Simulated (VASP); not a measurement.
A run of VASP 6.6.1:

INCAR

```
ALGO = Normal
EDIFF = 1E-8
ENCUT = 520
GGA = PE
ISIF = 2
ISMEAR = -1
LASPH = T
LCHARG = F
LEFG = T
LREAL = F
LWAVE = F
NBANDS = 10
NELM = 60
PREC = Accurate
SIGMA = 0.08
```

File KPOINTS:

```
k-points
0
Gamma
  14 14 14
```

Contents of POSCAR:

```
I
1.0
    0.0000000000      2.6005916619      2.6005916619
    2.6005916619      0.0000000000      2.6005916619
    2.6005916619      2.6005916619      0.0000000000
I
1
Direct
    0.0000000000      0.0000000000      0.0000000000
```

Potentials or basis: VASP PAW PBE potentials, release 64 (I).

The run is started by

```bash
$ cat potpaw_PBE.64/I/POTCAR > POTCAR
$ mpirun -np 1 vasp_std > vasp.out
```

Hardware: 1 thread of Intel(R) Xeon(R) Platinum 8375C CPU @ 2.90GHz (Ice Lake) (shared host).

**Question.** Estimate the wall time of this run.

**Answer.** Run time: 25 s on 1 thread of Intel(R) Xeon(R) Platinum 8375C CPU @ 2.90GHz (Ice Lake), with other jobs on the host, peak memory 0.18 GiB. Counts: scf iterations 14, k points 104.
